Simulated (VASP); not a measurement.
Set up this calculation in VASP 6.6.1, as the native input.

```
Task                   : single point
Functional             : PBE
Potentials or basis    : VASP PAW PBE potentials, release 64 (Al, As, H)
Cutoff                 : 520 eV
k mesh                 : 2 × 2 × 2
Occupations            : gaussian, width 0.01 eV
Spin                   : collinear spin
Dipole correction      : no
Further INCAR settings : LREAL = Auto; ALGO = Normal; EDIFF = 1e-06; NBANDS = 90
```

The structure of Al16As16H (a cell with a defect) lies in POSCAR:

```
Al16As16H
1.0
    5.7279123210      5.7279123210      5.7279123210
   -5.7279123210      5.7279123210     -5.7279123210
   -5.7279123210     -5.7279123210      5.7279123210
Al As H
16 16 1
Direct
    0.5024884313      0.7507540663      0.7507540663
    0.4992459337      0.5017343650      0.0000000000
    0.7482656350      0.4982656350      0.7475115687
    0.4912462567      0.2412462567      0.2412462567
    0.7517343650      0.2492459337      0.0000000000
    0.0007540663      0.2524884313      0.7507540663
    0.4992459337      0.0000000000      0.5017343650
    0.7517343650      0.0000000000      0.2492459337
    0.0087537433      0.0000000000      0.0000000000
    0.2500000000      0.0000000000      0.7587537433
    0.7482656350      0.7475115687      0.4982656350
    0.0007540663      0.7507540663      0.2524884313
    0.2500000000      0.7587537433      0.0000000000
   -0.0024884313      0.4982656350      0.4982656350
    0.2500000000      0.5017343650      0.2492459337
    0.2500000000      0.2492459337      0.5017343650
    0.7544658993      0.0000000000      0.0000000000
    0.7500000000      0.7500000000      0.2500000000
   -0.0032352168      0.7467647832      0.0000000000
    0.7455341007      0.4955341007      0.4955341007
    0.0000000000      0.5000000000      0.2500000000
    0.2500000000      0.5044658993      0.0000000000
    0.7500000000      0.2500000000      0.7500000000
    0.0000000000      0.2500000000      0.5000000000
    0.2500000000      0.2532352168      0.2532352168
    0.5032352168      0.2532352168      0.0000000000
   -0.0032352168      0.0000000000      0.7467647832
    0.2500000000      0.0000000000      0.5044658993
    0.5032352168      0.0000000000      0.2532352168
    0.2500000000      0.7467647832      0.7467647832
    0.5000000000      0.7500000000      0.5000000000
    0.5000000000      0.5000000000      0.7500000000
    0.2500000000      0.0000000000      0.0000000000
```

One way to write it, as run:

INCAR

```
SYSTEM = Al16As16H
PREC     = Accurate       ! precision mode
ENCUT    = 520            ! plane-wave cutoff, eV
EDIFF    = 1E-6           ! SCF threshold, eV
ISMEAR   = 0              ! smearing method
SIGMA    = 0.01           ! smearing width, eV
LREAL    = Auto         
LASPH    = .TRUE.         ! aspherical terms in the spheres
NELM     = 150            ! most SCF steps
ALGO     = Normal         ! electronic algorithm
ISIF     = 2              ! what is computed and relaxed
LWAVE    = .FALSE.        ! write WAVECAR
LCHARG   = .FALSE.        ! write CHGCAR
ISPIN    = 2              ! spin polarisation
MAGMOM   = 0 0 0 0.091 0 0 0 0 0.091 0.091 0 0 0.091 0 0 0 0 0 0.091 0 0 0 0 0 0.091 0.091 0.091 0 0.091 0.091 0 0 0.091 ! initial moments
LORBIT   = 11             ! projections on sites
GGA      = PE             ! functional
NBANDS   = 90             ! bands
```

KPOINTS

```
regular mesh
0
G
  2 2 2
  0 0 0
```

Potentials or basis: VASP PAW PBE potentials, release 64 (Al, As, H).

Launch:

```console
$ cat potpaw_PBE.64/Al/POTCAR potpaw_PBE.64/As/POTCAR potpaw_PBE.64/H/POTCAR > POTCAR
$ mpirun -np 1 vasp_std > vasp.out
```

Results of the run:

The pressure is 0.2 GPa. The largest force is 0.010 eV/Å. The band gap on the k mesh is zero (filled and empty bands touch) and the net moment is 1.00 μB per cell. The site moments are Al +0.00; As +0.01, +0.03 (each value once); H +0.19 μB and the valence electrons inside the program's atomic spheres are Al 0.76, 0.75 (each value once); As 2.87, 2.88 (each value once); H 0.44.

Caveat: the k points lie up to 0.39 Å⁻¹ apart.

Run time: 10 min on 1 thread of Intel(R) Xeon(R) Platinum 8488C (Sapphire Rapids), on a shared host, peak memory 1.5 GiB.
